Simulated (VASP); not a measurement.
# SrTiO3 (Pm-3m) in VASP: further runs

Aim: see how the results for SrTiO3 move with the level of theory and the settings. Levels: r2SCAN, PBE. Tasks: single point.

All numbers are computed with VASP 6.6.1; they aren't measurements. Logs are shortened: lines on timing, memory, paths and dates and some standing lists are left out, and cuts for length are marked.

### 1 The cell of the first run

It takes space group Pm-3m (No. 221, cubic). Conventional cell: a = 3.867 Å, b = 3.867 Å, c = 3.867 Å, α = 90.00°, β = 90.00°, γ = 90.00°. Sr (site symmetry m-3m) has 12 O at 2.73 Å and 8 Ti at 3.35 Å within 3.6 Å. Within 2.6 Å of Ti (site symmetry m-3m) lie 6 O at 1.93 Å. Within 2.6 Å of O (site symmetry 4/mmm) lie 2 Ti at 1.93 Å.

### 2 Single point, r2SCAN (11.57 Å³/atom)

Input file POSCAR:

```
SrTiO3
1.0
    3.8673856580      0.0000000000      0.0000000000
    0.0000000000      3.8673856580      0.0000000000
    0.0000000000      0.0000000000      3.8673856580
Sr Ti O
1 1 3
Direct
    0.0000000000      0.0000000000      0.0000000000
    0.5000000000      0.5000000000      0.5000000000
    0.5000000000      0.0000000000      0.5000000000
    0.5000000000      0.5000000000      0.0000000000
    0.0000000000      0.5000000000      0.5000000000
```

Input file INCAR.step1:

```
PREC = Accurate
ENCUT = 1480
ISMEAR = 0
SIGMA = 0.01
LREAL = False
LASPH = True
NELM = 120
NBANDS = 28
GGA = PE
ALGO = Normal
EDIFF = 1E-5
LWAVE = True
LCHARG = False
GGA_COMPAT = False
```

Input file INCAR.step2:

```
PREC = Accurate
ENCUT = 1480
EDIFF = 1E-6
ISMEAR = 0
SIGMA = 0.01
LREAL = False
LASPH = True
NELM = 120
ALGO = Normal
ISIF = 2
LWAVE = False
LCHARG = False
METAGGA = R2SCAN
LMIXTAU = True
NBANDS = 28
ISTART = 1
GGA_COMPAT = False
```

Input file KPOINTS:

```
Automatic mesh
0
Gamma
  6 6 6
```

Potentials or basis: VASP PAW PBE potentials, release 64 (Sr_sv, Ti_sv, O_h).

The run is started by

```bash
cat potpaw_PBE.64/Sr_sv/POTCAR potpaw_PBE.64/Ti_sv/POTCAR potpaw_PBE.64/O_h/POTCAR > POTCAR
cp INCAR.step1 INCAR
mpirun -np 1 vasp_std > vasp.out
cp INCAR.step2 INCAR
mpirun -np 1 vasp_std > vasp.out
```

OUTCAR:

```text
PREC = Accurate
   ENCUT = 1480
   EDIFF = 1E-6
   ISMEAR = 0
   LREAL = False
   LASPH = True
   NELM = 120
   ISIF = 2
   METAGGA = R2SCAN
   ISTART = 1

 ion  position               nearest neighbor table
   1  0.000  0.000  0.000-   3 2.73   4 2.73   5 2.73   3 2.73   5 2.73   4 2.73   5 2.73   5 2.73
                             3 2.73   4 2.73   3 2.73   4 2.73   2 3.35   2 3.35   2 3.35   2 3.35
   2  0.500  0.500  0.500-   3 1.93   4 1.93   5 1.93   4 1.93   3 1.93   5 1.93   1 3.35   1 3.35
                             1 3.35   1 3.35   1 3.35   1 3.35   1 3.35   1 3.35
   3  0.500  0.000  0.500-   2 1.93   2 1.93   1 2.73   1 2.73   1 2.73   1 2.73
   4  0.500  0.500  0.000-   2 1.93   2 1.93   1 2.73   1 2.73   1 2.73   1 2.73
   5  0.000  0.500  0.500-   2 1.93   2 1.93   1 2.73   1 2.73   1 2.73   1 2.73

  LATTYP: Found a simple cubic cell.
 ALAT       =     3.8673856580

  Lattice vectors:

 A1 = (   3.8673856580,   0.0000000000,   0.0000000000)
 A2 = (   0.0000000000,   3.8673856580,   0.0000000000)
 A3 = (   0.0000000000,   0.0000000000,   3.8673856580)

Analysis of symmetry for initial positions (statically):
=====================================================================
 Subroutine PRICEL returns:
 Original cell was already a primitive cell.

 Routine SETGRP: Setting up the symmetry group for a
 simple cubic supercell.

 Subroutine GETGRP returns: Found 48 space group operations
 (whereof 48 operations were pure point group operations)
 out of a pool of 48 trial point group operations.

The static configuration has the point symmetry O_h .

Analysis of symmetry for dynamics (positions and initial velocities):
=====================================================================
 Subroutine PRICEL returns:
 Original cell was already a primitive cell.

 Routine SETGRP: Setting up the symmetry group for a
 simple cubic supercell.

 Subroutine GETGRP returns: Found 48 space group operations
 (whereof 48 operations were pure point group operations)
 out of a pool of 48 trial point group operations.

The dynamic configuration has the point symmetry O_h .

 Subroutine INISYM returns: Found 48 space group operations
 (whereof 48 operations are pure point group operations),
 and found     1 'primitive' translations

----------------------------------------------------------------------------------------

                                     Primitive cell

  volume of cell :      57.8432

  direct lattice vectors                    reciprocal lattice vectors
     3.867385658  0.000000000  0.000000000     0.258572609  0.000000000  0.000000000
     0.000000000  3.867385658  0.000000000     0.000000000  0.258572609  0.000000000
     0.000000000  0.000000000  3.867385658     0.000000000  0.000000000  0.258572609

  length of vectors
     3.867385658  3.867385658  3.867385658     0.258572609  0.258572609  0.258572609

  position of ions in fractional coordinates (direct lattice)
     0.000000000  0.000000000  0.000000000
     0.500000000  0.500000000  0.500000000
     0.500000000  0.000000000  0.500000000
     0.500000000  0.500000000  0.000000000
     0.000000000  0.500000000  0.500000000

  ion indices of the primitive-cell ions
   primitive index   ion index
                 1           1
                 2           2
                 3           3
                 4           4
                 5           5

----------------------------------------------------------------------------------------

 KPOINTS: Automatic mesh

Automatic generation of k-mesh.
 Grid dimensions read from file:
 generate k-points for:    6    6    6

 Generating k-lattice:

  Cartesian coordinates                     Fractional coordinates (reciprocal lattice)
     0.043095435  0.000000000  0.000000000     0.166666667  0.000000000  0.000000000
     0.000000000  0.043095435  0.000000000     0.000000000  0.166666667  0.000000000
     0.000000000  0.000000000  0.043095435     0.000000000  0.000000000  0.166666667

  Length of vectors
     0.043095435  0.043095435  0.043095435

  Shift w.r.t. Gamma in fractional coordinates (k-lattice)
     0.000000000  0.000000000  0.000000000

 Subroutine IBZKPT returns following result:
 ===========================================

 Found     20 irreducible k-points:

 Following reciprocal coordinates:
            Coordinates               Weight
  0.000000  0.000000  0.000000      1.000000
  0.166667  0.000000  0.000000      6.000000
  0.333333  0.000000  0.000000      6.000000
  0.500000  0.000000  0.000000      3.000000
  0.166667  0.166667  0.000000     12.000000
  0.333333  0.166667  0.000000     24.000000
[... 12 lines left out ...]
  0.500000  0.500000  0.333333      6.000000
  0.500000  0.500000  0.500000      1.000000
   k-points           NKPTS =     20   k-points in BZ     NKDIM =     20   number of bands    NBANDS=     28
   number of dos      NEDOS =    301   number of ions     NIONS =      5
[... 66 lines left out ...]

 val. band max:        4.4790657412   @ k =   0.5000   0.5000   0.5000
 cond. band min:       6.8293774801   @ k =   0.0000   0.0000   0.0000
 fundamental gap:      2.3503117389
 Fermi energy:         4.5996081904

 k-point     1 :       0.0000    0.0000    0.0000
  band No.  band energies     occupation
      1     -54.0527      2.00000
      2     -29.2955      2.00000
      3     -29.2719      2.00000
      4     -29.2719      2.00000
      5     -29.2719      2.00000
      6     -14.0379      2.00000
[... 20 lines left out ...]
     27      10.4981      0.00000
     28      11.8464      0.00000

 k-point     2 :       0.1667    0.0000    0.0000
  band No.  band energies     occupation
      1     -54.0522      2.00000
      2     -29.3565      2.00000
      3     -29.2710      2.00000
      4     -29.2710      2.00000
      5     -29.2268      2.00000
      6     -14.0428      2.00000
[... 20 lines left out ...]
     27      10.9881      0.00000
     28      12.4984      0.00000

 k-point     3 :       0.3333    0.0000    0.0000
  band No.  band energies     occupation
      1     -54.0513      2.00000
      2     -29.4237      2.00000
      3     -29.2693      2.00000
      4     -29.2693      2.00000
      5     -29.1910      2.00000
      6     -14.1476      2.00000
[... 20 lines left out ...]
     27      12.0736      0.00000
     28      13.3822      0.00000

 k-point     4 :       0.5000    0.0000    0.0000
  band No.  band energies     occupation
      1     -54.0508      2.00000
      2     -29.4522      2.00000
      3     -29.2685      2.00000
      4     -29.2684      2.00000
      5     -29.1779      2.00000
      6     -14.2233      2.00000
[... 20 lines left out ...]
     27      12.7287      0.00000
     28      13.2884      0.00000

 k-point     5 :       0.1667    0.1667    0.0000
  band No.  band energies     occupation
      1     -54.0518      2.00000
      2     -29.3675      2.00000
      3     -29.2942      2.00000
      4     -29.2702      2.00000
      5     -29.2083      2.00000
      6     -13.9979      2.00000
[... 20 lines left out ...]
     27      11.4418      0.00000
     28      12.8723      0.00000

 k-point     6 :       0.3333    0.1667    0.0000
  band No.  band energies     occupation
      1     -54.0508      2.00000
      2     -29.4102      2.00000
      3     -29.2969      2.00000
      4     -29.2685      2.00000
      5     -29.1937      2.00000
      6     -14.0158      2.00000
[... 339 lines left out ...]
      5     -29.2206      2.00000
      6     -13.3005      2.00000
[... 20 lines left out ...]
     27      13.1890      0.00000
     28      13.1890      0.00000

 k-point    18 :       0.5000    0.3333    0.3333
  band No.  band energies     occupation
      1     -54.0479      2.00000
      2     -29.3664      2.00000
      3     -29.3351      2.00000
      4     -29.3345      2.00000
      5     -29.2277      2.00000
      6     -13.1424      2.00000
[... 20 lines left out ...]
     27      13.1296      0.00000
     28      13.4007      0.00000

 k-point    19 :       0.5000    0.5000    0.3333
  band No.  band energies     occupation
      1     -54.0474      2.00000
      2     -29.3574      2.00000
      3     -29.3574      2.00000
      4     -29.3338      2.00000
      5     -29.2304      2.00000
      6     -12.8455      2.00000
[... 20 lines left out ...]
     27      13.0997      0.00000
     28      13.6845      0.00000

 k-point    20 :       0.5000    0.5000    0.5000
  band No.  band energies     occupation
      1     -54.0470      2.00000
      2     -29.3563      2.00000
      3     -29.3563      2.00000
      4     -29.3563      2.00000
      5     -29.2252      2.00000
      6     -12.6392      2.00000
[... 20 lines left out ...]
     27      13.6847      0.00000
     28      13.6847      0.00000

------------------------ aborting loop because EDIFF is reached ----------------------------------------

  FORCE on cell =-STRESS in cart. coord.  units (eV):
  Direction    XX          YY          ZZ          XY          YZ          ZX
  --------------------------------------------------------------------------------------
  -------------------------------------------------------------------------------------
  Total        2.5713761      2.5713761      2.5713761     -0.0000000      0.0000000     -0.0000000
  in kB       71.2235702     71.2235702     71.2235702     -0.0000000      0.0000000     -0.0000000
  external PRESSURE =      71.2235702 kB  Pullay stress =       0.0000000 kB

 VOLUME and BASIS-vectors are now :
 -----------------------------------------------------------------------------
  energy-cutoff  :     1480.00
  volume of cell :       57.84
      direct lattice vectors                 reciprocal lattice vectors
     3.867385658  0.000000000  0.000000000     0.258572609  0.000000000  0.000000000
     0.000000000  3.867385658  0.000000000     0.000000000  0.258572609  0.000000000
     0.000000000  0.000000000  3.867385658     0.000000000  0.000000000  0.258572609

 POSITION                                       TOTAL-FORCE (eV/Angst)
 -----------------------------------------------------------------------------------
      0.00000      0.00000      0.00000         0.000000      0.000000      0.000000
      1.93369      1.93369      1.93369         0.000000      0.000000      0.000000
      1.93369      0.00000      1.93369         0.000000      0.000000      0.000000
      1.93369      1.93369      0.00000         0.000000      0.000000      0.000000
      0.00000      1.93369      1.93369         0.000000      0.000000      0.000000
 -----------------------------------------------------------------------------------
    total drift:                                0.000000     -0.000000      0.000000

  FREE ENERGIE OF THE ION-ELECTRON SYSTEM (eV)
  ---------------------------------------------------
  free  energy   TOTEN  =       -63.3273691274 eV

  energy  without entropy=      -63.3273691274  energy(sigma->0) =      -63.32736913
```

Wall time 11 min (1 thread of AMD EPYC 7R43 (Zen 3), shared host); peak memory 0.46 GiB.

What came out:

```
Free energy            : -63.3274 eV
Pressure               : 7.1 GPa
Band gap on the k mesh : 2.35 eV (least direct gap 2.71 eV)
```

Levels at points of the mesh, in eV from the valence-band top:
| k point | band 17 | band 18 | band 19 | band 20 | band 21 | band 22 | band 23 | band 24 |
| --- | --- | --- | --- | --- | --- | --- | --- | --- |
| (0.00, 0.00, 0.00) | -1.26 | -0.36 | -0.36 | -0.36 | 2.35 | 2.35 | 2.35 | 4.83 |
| (0.50, 0.00, 0.00) | -2.43 | -2.09 | -0.76 | -0.76 | 2.53 | 4.35 | 4.35 | 4.85 |
| (0.50, 0.50, 0.00) | -1.76 | -1.63 | -1.63 | -0.10 | 4.36 | 4.36 | 4.86 | 5.93 |
| (0.50, 0.50, 0.50) | -3.88 | 0.00 | 0.00 | 0.00 | 5.09 | 5.09 | 5.09 | 7.77 |

Caveat: the cell stands under pressure; the PAW data sets were made with another functional, which shifts forces and pressure a little. A k mesh can miss the band edges.

### 3 Single point, r2SCAN

This run uses another cell than the first one, of 11.93 Å³/atom.

Edit POSCAR of step 2 so:

```diff
@@ -2,5 +2,5 @@
 1.0
-    3.8673856580      0.0000000000      0.0000000000
-    0.0000000000      3.8673856580      0.0000000000
-    0.0000000000      0.0000000000      3.8673856580
+    3.9068515070      0.0000000000      0.0000000000
+    0.0000000000      3.9068515070      0.0000000000
+    0.0000000000      0.0000000000      3.9068515070
 Sr Ti O
```

Input file INCAR.step1:

```
SYSTEM = SrTiO3
ALGO = Normal ; EDIFF = 1E-5
ENCUT = 660 ; GGA = PE
GGA_COMPAT = .False. ; ISMEAR = 0
LASPH = .True. ; LCHARG = .False.
LREAL = .False. ; LWAVE = .True.
NBANDS = 28 ; NELM = 120
PREC = Accurate ; SIGMA = 0.01
```

Input file INCAR.step2:

```
SYSTEM = SrTiO3
ALGO = Normal ; EDIFF = 1E-6
ENCUT = 660 ; GGA_COMPAT = .False.
ISIF = 2 ; ISMEAR = 0
ISTART = 1 ; LASPH = .True.
LCHARG = .False. ; LMIXTAU = .True.
LREAL = .False. ; LWAVE = .False.
METAGGA = R2SCAN ; NBANDS = 28
NELM = 120 ; PREC = Accurate
SIGMA = 0.01
```

Input file KPOINTS:

```
k-points
0
Gamma
  6 6 6
  0 0 0
```

Potentials or basis: VASP PAW PBE potentials, release 64 (Sr_sv, Ti_sv, O).

The run is started by

```bash
cat potpaw_PBE.64/Sr_sv/POTCAR potpaw_PBE.64/Ti_sv/POTCAR potpaw_PBE.64/O/POTCAR > POTCAR
cp INCAR.step1 INCAR
mpirun -np 1 vasp_std > vasp.out
cp INCAR.step2 INCAR
mpirun -np 1 vasp_std > vasp.out
```

Run time: 2.8 min. Hardware: 1 thread of Intel Xeon 8481C, shared host; peak memory 0.24 GiB.

Results (log left out):

```
Free energy            : -63.3443 eV
Pressure               : 0.7 GPa
Band gap on the k mesh : 2.27 eV (least direct gap 2.66 eV)
```

Levels at points of the mesh, in eV from the valence-band top:
| k point | band 17 | band 18 | band 19 | band 20 | band 21 | band 22 | band 23 | band 24 |
| --- | --- | --- | --- | --- | --- | --- | --- | --- |
| (0.00, 0.00, 0.00) | -1.21 | -0.38 | -0.38 | -0.38 | 2.27 | 2.27 | 2.27 | 4.59 |
| (0.50, 0.00, 0.00) | -2.36 | -2.00 | -0.77 | -0.77 | 2.44 | 4.17 | 4.17 | 4.60 |
| (0.50, 0.50, 0.00) | -1.79 | -1.60 | -1.60 | -0.09 | 4.18 | 4.18 | 4.66 | 5.64 |
| (0.50, 0.50, 0.50) | -3.79 | 0.00 | 0.00 | 0.00 | 4.87 | 4.87 | 4.87 | 7.63 |

Caveat: the PAW data sets were made with another functional, which shifts forces and pressure a little. A k mesh can miss the band edges.

### 4 Single point, PBE (12.93 Å³/atom)

This run uses another cell than the first one, of 12.93 Å³/atom.

Input file INCAR:

```
SYSTEM = SrTiO3
ALGO = Normal ; EDIFF = 1E-6
ENCUT = 600 ; GGA = PE
GGA_COMPAT = .FALSE. ; ISIF = 2
ISMEAR = 0 ; LASPH = .TRUE.
LCHARG = .FALSE. ; LREAL = .FALSE.
LWAVE = .FALSE. ; NBANDS = 28
NELM = 120 ; PREC = Accurate
SIGMA = 0.01
```

Input file KPOINTS:

```
k-points
0
G
  6 6 6
  0 0 0
```

Edit POSCAR of step 3 so:

```diff
@@ -2,5 +2,5 @@
 1.0
-    3.9068515070      0.0000000000      0.0000000000
-    0.0000000000      3.9068515070      0.0000000000
-    0.0000000000      0.0000000000      3.9068515070
+    4.0136397246      0.0000000000      0.0000000000
+    0.0000000000      4.0136397246      0.0000000000
+    0.0000000000      0.0000000000      4.0136397246
 Sr Ti O
```

The run is started by

```bash
cat potpaw_PBE.64/Sr_sv/POTCAR potpaw_PBE.64/Ti_sv/POTCAR potpaw_PBE.64/O/POTCAR > POTCAR
mpirun -np 1 vasp_std > vasp.out
```

Wall time 52 s (1 thread of Intel Xeon 8481C, shared host); peak memory 0.2 GiB.

Results (log left out):

```
Free energy            : -40.0208 eV
Pressure               : -8.3 GPa
Band gap on the k mesh : 1.70 eV (least direct gap 2.09 eV)
```

Levels at points of the mesh, in eV from the valence-band top:
| k point | band 17 | band 18 | band 19 | band 20 | band 21 | band 22 | band 23 | band 24 |
| --- | --- | --- | --- | --- | --- | --- | --- | --- |
| (0.00, 0.00, 0.00) | -1.04 | -0.39 | -0.39 | -0.39 | 1.70 | 1.70 | 1.70 | 3.74 |
| (0.50, 0.00, 0.00) | -2.15 | -1.75 | -0.73 | -0.73 | 1.83 | 3.37 | 3.37 | 3.75 |
| (0.50, 0.50, 0.00) | -1.76 | -1.48 | -1.48 | -0.08 | 3.37 | 3.37 | 3.79 | 4.60 |
| (0.50, 0.50, 0.50) | -3.50 | 0.00 | 0.00 | 0.00 | 3.96 | 3.96 | 3.96 | 6.63 |

Caveat: the cell stands under tension.

### 5 Single point, PBE

This run uses another cell than the first one, of 12.20 Å³/atom.

Input file INCAR:

```
SYSTEM = SrTiO3
ALGO = Normal
EDIFF = 1E-6
ENCUT = 600
GGA = PE
GGA_COMPAT = .False.
ISIF = 2
ISMEAR = 0
LASPH = .True.
LCHARG = .True.
LELF = .True.
LREAL = .False.
LVHAR = .True.
LWAVE = .False.
NBANDS = 28
NELM = 120
PREC = Accurate
SIGMA = 0.01
```

Input file KPOINTS:

```
k-points
0
Gamma
  6 6 6
  0 0 0
```

Edit POSCAR of step 4 so:

```diff
@@ -2,5 +2,5 @@
 1.0
-    4.0136397246      0.0000000000      0.0000000000
-    0.0000000000      4.0136397246      0.0000000000
-    0.0000000000      0.0000000000      4.0136397246
+    3.9364351215      0.0000000000      0.0000000000
+    0.0000000000      3.9364351215      0.0000000000
+    0.0000000000      0.0000000000      3.9364351215
 Sr Ti O
```

The run is started by

```bash
cat potpaw_PBE.64/Sr_sv/POTCAR potpaw_PBE.64/Ti_sv/POTCAR potpaw_PBE.64/O/POTCAR > POTCAR
mpirun -np 1 vasp_std > vasp.out
```

It took 52 s on 1 thread of Intel Xeon 8481C, shared host; peak memory 0.2 GiB.

It converged, with:

```
Free energy            : -40.1092 eV
Pressure               : 0.4 GPa
Band gap on the k mesh : 1.81 eV (least direct gap 2.18 eV)
```

Levels at points of the mesh, in eV from the valence-band top:
| k point | band 16 | band 17 | band 18 | band 19 | band 20 | band 21 | band 22 | band 23 | band 24 | band 25 |
| --- | --- | --- | --- | --- | --- | --- | --- | --- | --- | --- |
| (0.00, 0.00, 0.00) | -1.13 | -1.13 | -0.37 | -0.37 | -0.37 | 1.81 | 1.81 | 1.81 | 4.14 | 4.14 |
| (0.50, 0.00, 0.00) | -2.29 | -2.29 | -1.91 | -0.73 | -0.73 | 1.97 | 3.66 | 3.66 | 4.15 | 6.28 |
| (0.50, 0.50, 0.00) | -2.77 | -1.74 | -1.54 | -1.54 | -0.09 | 3.66 | 3.66 | 4.11 | 5.08 | 7.77 |
| (0.50, 0.50, 0.50) | -3.67 | -3.67 | 0.00 | 0.00 | 0.00 | 4.31 | 4.31 | 4.31 | 6.85 | 6.85 |

A k mesh can miss the band edges.

### 6 Summary

```csv
level,potentials or basis,cell,cutoff (eV),gap on the mesh (eV),pressure (GPa)
r2SCAN,"VASP PAW PBE potentials, release 64 (Sr_sv, Ti_sv, O_h)","a = 3.867 Å, 5 atoms",1480,2.35,7.1
r2SCAN,"VASP PAW PBE potentials, release 64 (Sr_sv, Ti_sv, O)","a = 3.907 Å, 5 atoms",660,2.27,0.7
PBE,"VASP PAW PBE potentials, release 64 (Sr_sv, Ti_sv, O)","a = 4.014 Å, 5 atoms",600,1.70,-8.3
PBE,"VASP PAW PBE potentials, release 64 (Sr_sv, Ti_sv, O)","a = 3.936 Å, 5 atoms",600,1.81,0.4
```

Alike in all rows: task single point; no spin polarisation; k mesh 6 × 6 × 6; smearing gaussian 0.01 eV.

Caveats: the PAW data sets were made with another functional, which shifts forces and pressure a little (at least some runs); the cell stands under pressure (at least some runs); the cell stands under tension (at least some runs).

Absolute energies hang on the potentials; compare differences alone.
